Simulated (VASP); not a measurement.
Input of a VASP 6.6.1 run:

The input INCAR:

```
SYSTEM = B16As15
PREC     = Accurate       ! precision mode
ENCUT    = 420            ! plane-wave cutoff, eV
EDIFF    = 1E-6           ! SCF threshold, eV
ISMEAR   = -1             ! smearing method
SIGMA    = 0.01           ! smearing width, eV
LREAL    = Auto         
LASPH    = .True.         ! aspherical terms in the spheres
NELM     = 200            ! most SCF steps
ALGO     = Normal         ! electronic algorithm
ISIF     = 2              ! what is computed and relaxed
LWAVE    = .False.        ! write WAVECAR
LCHARG   = .False.        ! write CHGCAR
ISPIN    = 2              ! spin polarisation
MAGMOM   = 0.07 0 0 0.01 0.01 0.18 0.02 0.01 0.01 0 0.07 0.02 0 0.01 -0.01 0 0.02 0 0 0 0 0 0 0 0.01 0 0.01 0 0 0 0 ! initial moments
LORBIT   = 11             ! projections on sites
NUPDOWN  = 1.0            ! fixed moment
GGA      = PE             ! functional
NBANDS   = 86             ! bands
GGA_COMPAT= .False.
```

Contents of KPOINTS:

```
Automatic mesh
0
Gamma
  1 1 1
  0 0 0
```

The input POSCAR:

```
B16As15
1.0
   -4.8093418000      4.8093418000     -4.8093418000
    4.8093418000      4.8093418000      4.8093418000
    4.8093418000     -4.8093418000     -4.8093418000
B As
16 15
Direct
    0.0002798720      0.0011205276      0.7531858102
   -0.0003829006      0.2496031785      0.4999098837
    0.0007156905      0.5031933892      0.2517061690
   -0.0022301389      0.7476479422     -0.0018183361
    0.2527044345      0.0025440072      0.4997829433
    0.2525857073      0.2495758359      0.2526849932
    0.2516120813      0.5030737262      0.0002239392
    0.2513996822      0.7501002528      0.7532154400
    0.4998450100      0.0023987690      0.2526033812
    0.4996387447      0.2492907657     -0.0007635140
    0.4688053155      0.5025064968      0.7529158148
    0.4997491549      0.7493361150      0.4999060370
    0.7531664728      0.0013824137      0.0002340237
    0.7527726559      0.2181595827      0.7526551762
    0.7523241538      0.5019098455      0.4659392269
    0.7533544403      0.7503167065      0.2517819590
   -0.0003201062     -0.0038822360     -0.0002504501
    0.0040985858      0.2551818006      0.7521946142
    0.0040993135      0.5018547444      0.5052485560
    0.0000377391      0.7498603031      0.2466921773
    0.2501845471     -0.0000151788      0.7487962282
    0.2530714286      0.2510109595      0.5012025762
    0.2504056792      0.4988227287      0.2500817264
    0.2462680028      0.7495832382     -0.0002156220
    0.5010950771      0.0027885313      0.5010306192
    0.5005731761      0.2503836388      0.2521513443
    0.5055272844      0.5019391635      0.0040607428
    0.5053687388      0.7537017851      0.7522134318
    0.7491762178      0.0002040820      0.2502556587
    0.7523361097      0.2554916143      0.0039660313
    0.7520145480      0.7536518823      0.5053603177
```

Potentials or basis: VASP PAW PBE potentials, release 64 (B, As).

Run with:

```bash
$ cat potpaw_PBE.64/B/POTCAR potpaw_PBE.64/As/POTCAR > POTCAR
$ mpirun -np 1 vasp_gam > vasp.out
```

Problem. What does it give for the pressure?

Solution. 0.8 GPa.

Problem. Estimate the largest force.

Solution. 0.034 eV/Å.

Forces on the atoms (eV/Å):
```
B    0.009  0.019  0.000
B   -0.011  0.007  0.000
B    0.001 -0.002 -0.006
B   -0.020 -0.015  0.023
B   -0.002 -0.011  0.001
B   -0.006  0.005  0.015
B   -0.004  0.000 -0.018
B   -0.001  0.015 -0.006
B   -0.007 -0.002  0.003
B    0.006 -0.006  0.009
B   -0.017  0.006  0.000
B   -0.007  0.004  0.012
B    0.020  0.009  0.000
B    0.013  0.001  0.020
B    0.024 -0.023 -0.006
B    0.013 -0.003  0.002
As  -0.003 -0.009 -0.018
As  -0.013  0.012  0.002
As  -0.001 -0.004 -0.011
As   0.002  0.009 -0.004
As  -0.014  0.006  0.001
As  -0.011 -0.002 -0.001
As   0.006 -0.005 -0.010
As   0.003 -0.005  0.002
As  -0.003 -0.001 -0.002
As   0.000  0.002 -0.015
As   0.003 -0.002 -0.015
As   0.009  0.021  0.011
As   0.004 -0.011  0.009
As   0.002 -0.024 -0.005
As   0.006  0.009  0.005
```

Caveat: the k points lie up to 0.92 Å⁻¹ apart; the total moment is fixed, so each spin has its own Fermi level.

The PBE single point behind this (31 atoms in its input) took 6 min of wall time on one MPI rank of Intel Xeon 8259CL. The host was shared with other jobs, which can slow a run.
